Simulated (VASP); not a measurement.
# SiW (CsCl type) in VASP: a series of runs, part 2 of 3

VASP 6.6.1. Earlier steps stand in the parts before.

### 3 Single point, PBE (x and y stretched by +1.5 %, z held)

File INCAR:

```
SYSTEM = SiW
  ALGO = Normal
  EDIFF = 1E-6
  ENCUT = 500
  GGA = PE
  GGA_COMPAT = .FALSE.
  ISIF = 2
  ISMEAR = -1
  LASPH = .TRUE.
  LCHARG = .TRUE.
  LELF = .TRUE.
  LREAL = .FALSE.
  LVHAR = .TRUE.
  LWAVE = .FALSE.
  NBANDS = 16
  NELM = 120
  PREC = Accurate
  SIGMA = 0.03
```

File KPOINTS:

```
k-points
0
G
  11 11 11
  0 0 0
```

File POSCAR:

```
SiW
1.0
    3.1029508227      0.0000000000      0.0000000000
    0.0000000000      3.1029508227      0.0000000000
    0.0000000000      0.0000000000      3.0570944066
W Si
1 1
Direct
    0.0000000000      0.0000000000      0.0000000000
    0.5000000000      0.5000000000      0.5000000000
```

Potentials or basis: VASP PAW PBE potentials, release 64 (W_sv, Si).

The run is started by

```sh
cat potpaw_PBE.64/W_sv/POTCAR potpaw_PBE.64/Si/POTCAR > POTCAR
mpirun -np 1 vasp_std > vasp.out
```

OUTCAR:

```text
SYSTEM = SiW
   EDIFF = 1E-6
   ENCUT = 500
   GGA = PE
   ISIF = 2
   ISMEAR = -1
   LASPH = .TRUE.
   LREAL = .FALSE.
   NELM = 120
   PREC = Accurate

 ion  position               nearest neighbor table
   1  0.000  0.000  0.000-   2 2.67   2 2.67   2 2.67   2 2.67   2 2.67   2 2.67   2 2.67   2 2.67

   2  0.500  0.500  0.500-   1 2.67   1 2.67   1 2.67   1 2.67   1 2.67   1 2.67   1 2.67   1 2.67

  LATTYP: Found a simple tetragonal cell.
 ALAT       =     3.1029508227
 C/A-ratio  =     0.9852216749

  Lattice vectors:

 A1 = (   3.1029508227,   0.0000000000,   0.0000000000)
 A2 = (   0.0000000000,   3.1029508227,   0.0000000000)
 A3 = (   0.0000000000,   0.0000000000,   3.0570944066)

Analysis of symmetry for initial positions (statically):
=====================================================================
 Subroutine PRICEL returns:
 Original cell was already a primitive cell.

 Routine SETGRP: Setting up the symmetry group for a
 simple tetragonal supercell.

 Subroutine GETGRP returns: Found 16 space group operations
 (whereof 16 operations were pure point group operations)
 out of a pool of 16 trial point group operations.

The static configuration has the point symmetry D_4h.

Analysis of symmetry for dynamics (positions and initial velocities):
=====================================================================
 Subroutine PRICEL returns:
 Original cell was already a primitive cell.

 Routine SETGRP: Setting up the symmetry group for a
 simple tetragonal supercell.

 Subroutine GETGRP returns: Found 16 space group operations
 (whereof 16 operations were pure point group operations)
 out of a pool of 16 trial point group operations.

The dynamic configuration has the point symmetry D_4h.

 Subroutine INISYM returns: Found 16 space group operations
 (whereof 16 operations are pure point group operations),
 and found     1 'primitive' translations

----------------------------------------------------------------------------------------

                                     Primitive cell

  volume of cell :      29.4346

  direct lattice vectors                    reciprocal lattice vectors
     3.102950823  0.000000000  0.000000000     0.322273880  0.000000000  0.000000000
     0.000000000  3.102950823  0.000000000     0.000000000  0.322273880  0.000000000
     0.000000000  0.000000000  3.057094407     0.000000000  0.000000000  0.327107988

  length of vectors
     3.102950823  3.102950823  3.057094407     0.322273880  0.322273880  0.327107988

  position of ions in fractional coordinates (direct lattice)
     0.000000000  0.000000000  0.000000000
     0.500000000  0.500000000  0.500000000

  ion indices of the primitive-cell ions
   primitive index   ion index
                 1           1
                 2           2

----------------------------------------------------------------------------------------

 KPOINTS: k-points

Automatic generation of k-mesh.
 Grid dimensions read from file:
 generate k-points for:   11   11   11

 Generating k-lattice:

  Cartesian coordinates                     Fractional coordinates (reciprocal lattice)
     0.029297625  0.000000000  0.000000000     0.090909091  0.000000000  0.000000000
     0.000000000  0.029297625  0.000000000     0.000000000  0.090909091  0.000000000
     0.000000000  0.000000000  0.029737090     0.000000000  0.000000000  0.090909091

  Length of vectors
     0.029297625  0.029297625  0.029737090

  Shift w.r.t. Gamma in fractional coordinates (k-lattice)
     0.000000000  0.000000000  0.000000000

 Subroutine IBZKPT returns following result:
 ===========================================

 Found    126 irreducible k-points:

 Following reciprocal coordinates:
            Coordinates               Weight
  0.000000  0.000000  0.000000      1.000000
  0.090909  0.000000  0.000000      4.000000
  0.181818  0.000000  0.000000      4.000000
  0.272727  0.000000  0.000000      4.000000
  0.363636  0.000000  0.000000      4.000000
  0.454545  0.000000  0.000000      4.000000
[... 16 lines left out ...]
  0.090909  0.000000  0.090909      8.000000
  0.181818  0.000000  0.090909      8.000000
 [... further k-points ...]
   k-points           NKPTS =    126   k-points in BZ     NKDIM =    126   number of bands    NBANDS=     16
   number of dos      NEDOS =    301   number of ions     NIONS =      2
   total plane-waves  NPLWV =  13824
   dimension x,y,z NGX =    24 NGY =   24 NGZ =   24
   dimension x,y,z NGXF=    48 NGYF=   48 NGZF=   48
   ions per type =               1   1
   NGX,Y,Z   is equivalent  to a cutoff of  12.86, 12.86, 13.05 a.u.
   NGXF,Y,Z  is equivalent  to a cutoff of  25.72, 25.72, 26.10 a.u.
 SYSTEM =  SiW
   PREC   = accura    normal or accurate (medium, high low for compatibility)
   ISTART =      0    job   : 0-new  1-cont  2-samecut
   ICHARG =      2    charge: 1-file 2-atom 10-const
   ISPIN  =      1    spin polarized calculation?
   LNONCOLLINEAR =      F non collinear calculations
   LSORBIT =      F    spin-orbit coupling
   LASPH  =      T    aspherical Exc in radial PAW
   ENCUT  =  500.0 eV  36.75 Ry    6.06 a.u.   5.66  5.66  5.57*2*pi/ulx,y,z
   NELM   =    120;   NELMIN=  2; NELMDL= -5     # of ELM steps
   EDIFF  = 0.1E-05   stopping-criterion for ELM
   LREAL  =      F    real-space projection
   EDIFFG = 0.1E-04   stopping-criterion for IOM
   NSW    =      0    number of steps for IOM
   IBRION =     -1    ionic relax: 0-MD 1-quasi-New 2-CG
   NFREE  =      0    steps in history (QN), initial steepest desc. (CG)
   ISIF   =      2    stress and relaxation
   ISYM   =      2    0-nonsym 1-usesym 2-fastsym
   POTIM  = 0.5000    time-step for ionic-motion
   TEBEG  =    0.0;   TEEND  =   0.0 temperature during run
   PSTRESS=    0.0 pullay stress
   NELECT =      18.0000    total number of electrons
   NUPDOWN=      -1.0000    fix difference up-down
   EMIN   =  10.00;   EMAX   =-10.00  energy-range for DOS
   EFERMI =   0.00;   METHOD = LEGACY
   ISMEAR =    -1;   SIGMA  =   0.03  broadening in eV -4-tet -1-fermi 0-gaus
   EFERMI_NEDOS =   21; number of points for ismear=-14 and -15
   IALGO  =     38    algorithm
   IMIX   =      4    mixing-type and parameters
     AMIX     =   0.40;   BMIX     =  1.00
     AMIX_MAG =   1.60;   BMIX_MAG =  1.00
  volume/ion in A,a.u.               =      14.72        99.32
  Fermi-wavevector in a.u.,A,eV,Ry     =   1.389567  2.625901 26.271437  1.930896
  Thomas-Fermi vector in A             =   2.513585
   LORBIT       =      0    0 simple, 1 ext, 2 COOP (PROOUT), +10 PAW based schemes
   GGA     = PE    functional components
   LHFCALC =     F    Hartree Fock is set to
   AEXX    =    0.0000 exact exchange contribution
   IVDW    =     0    specifies the selected vdW correction
   LEPSILON=     F    determine dielectric tensor
   LRPA    =     F    only Hartree local field effects (RPA)
 non-spin polarized calculation
  energy-cutoff  :      500.00
  volume of cell :       29.43
 maximum number of plane-waves:       758
 NGX is ok and might be reduce to    24

 number of electron      18.0000002 magnetization

 Free energy of the ion-electron system (eV)
  ---------------------------------------------------
  ext. energy  EPLUGINS =         0.00000000
  ---------------------------------------------------
  free energy    TOTEN  =       -18.09577971 eV

  energy without entropy =      -18.08655548  energy(sigma->0) =      -18.09116760

 E-fermi :  10.8331     XC(G=0): -12.6233

 val. band max:       10.8256458551   @ k =   0.2727   0.1818   0.3636
 cond. band min:      10.8406622428   @ k =   0.4545   0.3636   0.2727
 fundamental gap:      0.0150163877
 Fermi energy:        10.8330698595

 k-point     1 :       0.0000    0.0000    0.0000
  band No.  band energies     occupation
      1     -62.9264      2.00000
      2     -27.0399      2.00000
      3     -27.0399      2.00000
      4     -27.0124      2.00000
      5      -1.5327      2.00000
      6       7.3055      2.00000
[... 8 lines left out ...]
     15      21.1916      0.00000
     16      21.3956      0.00000
[... 419 lines left out ...]
 k-point    24 :       0.1818    0.0000    0.0909
  band No.  band energies     occupation
      1     -62.9218      2.00000
      2     -27.1247      2.00000
      3     -27.0319      2.00000
      4     -27.0297      2.00000
      5      -0.7671      2.00000
      6       7.0064      2.00000
[... 8 lines left out ...]
     15      21.1508      0.00000
     16      22.9748      0.00000

 [... further k-points ...]

------------------------ aborting loop because EDIFF is reached ----------------------------------------

  FORCE on cell =-STRESS in cart. coord.  units (eV):
  Direction    XX          YY          ZZ          XY          YZ          ZX
  --------------------------------------------------------------------------------------
  -------------------------------------------------------------------------------------
  Total       -1.0263859     -1.0263859     -1.2714483      0.0000000      0.0000000      0.0000000
  in kB      -55.8679342    -55.8679342    -69.2070975      0.0000000      0.0000000      0.0000000
  external PRESSURE =     -60.3143220 kB  Pullay stress =       0.0000000 kB

 VOLUME and BASIS-vectors are now :
 -----------------------------------------------------------------------------
  energy-cutoff  :      500.00
  volume of cell :       29.43
      direct lattice vectors                 reciprocal lattice vectors
     3.102950823  0.000000000  0.000000000     0.322273880  0.000000000  0.000000000
     0.000000000  3.102950823  0.000000000     0.000000000  0.322273880  0.000000000
     0.000000000  0.000000000  3.057094407     0.000000000  0.000000000  0.327107988

 POSITION                                       TOTAL-FORCE (eV/Angst)
 -----------------------------------------------------------------------------------
      0.00000      0.00000      0.00000         0.000000      0.000000      0.000000
      1.55148      1.55148      1.52855         0.000000      0.000000      0.000000
 -----------------------------------------------------------------------------------
    total drift:                                0.000000      0.000000      0.000000

  FREE ENERGIE OF THE ION-ELECTRON SYSTEM (eV)
  ---------------------------------------------------
  free  energy   TOTEN  =       -18.0957797089 eV

  energy  without entropy=      -18.0865554826  energy(sigma->0) =      -18.09116760
```

Run time: 24 s. Hardware: 1 thread of Intel Xeon (Emerald Rapids), shared host; peak memory 0.18 GiB.

Results:

| Property | Result |
| --- | --- |
| Free energy | -18.0958 eV |
| Pressure | -6.0 GPa |
| Band gap on the k mesh | zero (bands 9 and 10 overlap by 2.78 eV) |

Stress tensor (GPa, compression positive):
```
-5.59  0.00  0.00
 0.00 -5.59  0.00
 0.00  0.00 -6.92
```

Levels at points of the mesh, in eV from the Fermi level:
```csv
k point,band 5,band 6,band 7,band 8,band 9,band 10,band 11,band 12,band 13,band 14
"(0.00, 0.00, 0.00)",-12.37,-3.53,-3.51,1.63,1.78,1.78,2.25,2.25,2.63,8.43
```

Caveat: the cell differs from its parent crystal (x and y stretched by +1.5 %, z held); the cell stands under tension; spin-orbit coupling is left out, which moves the levels of the heavy elements.

(Continued in part 3 of 3.)

The gap in the log of VASP goes by the Fermi energy; the results here count the filled bands.